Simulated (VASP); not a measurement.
Runs of VASP 6.6.1 on Bi. The structure is that of space group Im-3m (No. 229), or close to it. The cells are those of the table. This isn't the form of Bi at room conditions, which is rhombohedral.

```tsv
task	level	cell	cutoff (eV)	gap on the mesh (eV)	pressure (GPa)	relaxed volume (Å³/atom)
single point	PBE	a = 3.405 Å, angles 109.5°, 1 atom	520	none	2.3	-
relaxation of cell and atoms	PBE	relaxed from a = 3.130 Å, angles 109.5°, 1 atom	600	none	0.0	31.65
single point	PBE	a = 3.429 Å, angles 109.5°, 1 atom	520	none	1.1	-
relaxation of cell and atoms	PBE+D3(BJ)	relaxed from a = 3.130 Å, angles 109.5°, 1 atom	600	none	0.0	(a)
electric field gradients	PBE	a = 3.475 Å, angles 109.5°, 1 atom	520	none	-1.0	-
electric field gradients	PBE	a = 3.429 Å, angles 109.5°, 1 atom	520	none	1.1	-
single point	PBE	a = 3.497 Å, angles 109.5°, 1 atom	520	none	-1.9	-
single point	PBE+D3(BJ)	a = 3.399 Å, angles 109.5°, 1 atom	520	none	-0.1	-
electric field gradients	PBE	a = 3.452 Å, angles 109.5°, 1 atom	520	none	0.0	-
single point	PBE	a = 3.475 Å, angles 109.5°, 1 atom	520	none	-1.0	-
electric field gradients	PBE	a = 3.497 Å, angles 109.5°, 1 atom	520	none	-1.9	-
```

Alike in all rows: potentials or basis VASP PAW PBE potentials, release 64 (Bi_d); no spin polarisation; k mesh 13 × 13 × 13; smearing fermi-dirac 0.08 eV.

**Question.** Estimate the missing entries.

**Answer.** (a) 30.20.

Caveats: spin-orbit coupling is left out, which moves the levels of the heavy elements; the volume moved by over 15 % at a fixed basis, so the end points are rough (at least some runs).

A k mesh can miss the band edges, and the runs leave out spin-orbit coupling on Bi.

A gap of «none» marks levels without a gap at the run's occupations.

Timing: 10 timed runs behind this took 12 to 99 s of wall time each (median 14 s), on one MPI rank of Intel Xeon 6975P-C (Granite Rapids). Among them: PBE single point (3 runs), 12 to 14 s each; PBE+D3(BJ) single point, 14 s; PBE+D3(BJ) cell relaxation, 98 s; PBE cell relaxation, 99 s. Launch command: `mpirun -np 1 vasp_std > vasp.out`. This isn't a like-for-like benchmark. The hosts were shared, so the times are rough.
